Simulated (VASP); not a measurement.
## Cu2O: single point with r2SCAN

**The experiment to reproduce.**

“Importance of surface oxygen vacancies for ultrafast hot carrier relaxation and transport in Cu2O”, 2021, arxiv:2103.03167 quotes, for a bulk crystal of Cu2O: band gap 2.17 eV (direct).

Crystal: Cu2O.

```
Cu O
1.0
     4.24569    0.00000    0.00000
     0.00000    4.24569    0.00000
     0.00000    0.00000    4.24569
Cu O
4 2
Cartesian
  1.0614 1.0614 1.0614
  1.0614 3.1843 3.1843
  3.1843 3.1843 1.0614
  3.1843 1.0614 3.1843
  0.0000 0.0000 0.0000
  2.1228 2.1228 2.1228
```

| Item | Value |
| --- | --- |
| Program | VASP 6.6.1 |
| Task | single point |
| Functional | r2SCAN |
| Potentials or basis | VASP PAW PBE potentials, release 64 (Cu, O) |
| Cutoff | 660 eV |
| k mesh | 8 × 8 × 8 |
| Occupations | gaussian, width 0.05 eV |
| Spin | no spin polarisation |

```yaml
Pressure: 0.8 GPa
Band_gap_on_the_k_mesh: 0.79 eV
```

Levels at points of the mesh, in eV from the valence-band top:
| k point | band 26 | band 27 | band 28 | band 29 | band 30 | band 31 |
| --- | --- | --- | --- | --- | --- | --- |
| (0.00, 0.00, 0.00) | 0.00 | 0.00 | 0.00 | 0.79 | 1.48 | 1.48 |
| (0.50, 0.00, 0.00) | -1.30 | -0.38 | -0.38 | 2.55 | 2.55 | 4.53 |
| (0.00, 0.50, 0.00) | -1.30 | -0.38 | -0.38 | 2.55 | 2.55 | 4.53 |
| (0.00, 0.00, 0.50) | -1.30 | -0.38 | -0.38 | 2.55 | 2.55 | 4.53 |
| (0.50, 0.50, 0.00) | -1.31 | -0.66 | -0.66 | 2.21 | 2.21 | 4.18 |
| (0.00, 0.50, 0.50) | -1.31 | -0.67 | -0.66 | 2.21 | 2.21 | 4.18 |
| (0.50, 0.00, 0.50) | -1.31 | -0.66 | -0.66 | 2.21 | 2.21 | 4.18 |
| (0.50, 0.50, 0.50) | -0.60 | -0.60 | -0.60 | 2.73 | 2.73 | 2.73 |

Wall time 27 min on 4 MPI ranks on Oxide Virtual Turin-like Processor, on a shared host, peak memory 0.79 GiB a rank.

Measured gap of Cu2O: 2.17 eV (direct; quoted in “Importance of surface oxygen vacancies for ultrafast hot carrier relaxation and transport in Cu2O”, 2021, arxiv:2103.03167). This calculation gives 0.79 eV (-1.38 eV). So large a miss can be the level of theory's own, or it may mean another phase, state or a wrong row. The value is that of r2SCAN on a finite k mesh, which can miss the band edges, without temperature or zero-point motion.

Caveat: semilocal functionals underestimate gaps, and a narrow one can read as zero; the PAW data sets were made with another functional, which shifts forces and pressure a little.
